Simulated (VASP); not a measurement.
The system is Li3Ti.

```
Li Ti
1.0
     3.67744    0.00000    0.00000
     0.00000    3.67744    0.00000
     0.00000    0.00000    3.67744
Li Ti
3 1
Direct
  0.00000 0.50000 0.50000
  0.50000 0.00000 0.50000
  0.50000 0.50000 0.00000
  0.00000 0.00000 0.00000
```

| Item | Value |
| --- | --- |
| Program | VASP 6.6.1 |
| Task | relaxation of cell and atoms |
| Functional | PBE |
| Potentials or basis | VASP PAW PBE potentials, release 64 (Li_sv, Ti_sv) |
| Cutoff | 600 eV |
| k mesh | 6 × 6 × 6 |
| Occupations | gaussian, width 0.1 eV |
| Spin | no spin polarisation |

At the start: pressure 20.2 GPa; volume 12.43 Å³/atom.

Problem. How do energy, volume and symmetry change on relaxing?

Solution. Over 4 steps the energy falls by 265.3 meV/atom and the volume is 17.66 Å³/atom (+42.1 %); space group Pm-3m (No. 221, to 0.1 Å) before and after.

The path:
```csv
step,energy change (eV),largest force (eV/Å),pressure (GPa),volume (Å³)
1,0.0000,0.0000,20.23,49.73
2,-0.9162,0.0000,5.64,61.91
3,-1.0568,0.0000,0.85,69.13
4,-1.0610,0.0000,0.07,70.65
```

Final structure:
```yaml
crystal:
  lattice:
    - [4.13396, 0.00000, 0.00000]
    - [0.00000, 4.13396, 0.00000]
    - [0.00000, 0.00000, 4.13396]
  atoms:
    - { symbol: Li, position: [0.00000, 0.50000, 0.50000] }
    - { symbol: Li, position: [0.50000, 0.00000, 0.50000] }
    - { symbol: Li, position: [0.50000, 0.50000, 0.00000] }
    - { symbol: Ti, position: [0.00000, 0.00000, 0.00000] }
```

Caveat: the cutoff is under 1.25 times the usual one of these potentials, so pressure, stress and relaxed cells hold a basis-set (Pulay) error; the volume moved by over 15 % at a fixed basis, so the end points are rough.

Run time: the PBE cell relaxation behind this (4 atoms in its input) took 78 s (wall time) on one MPI rank of Intel Xeon 8481C. Command: `mpirun -np 1 vasp_std > vasp.out`. The host was shared with other jobs.
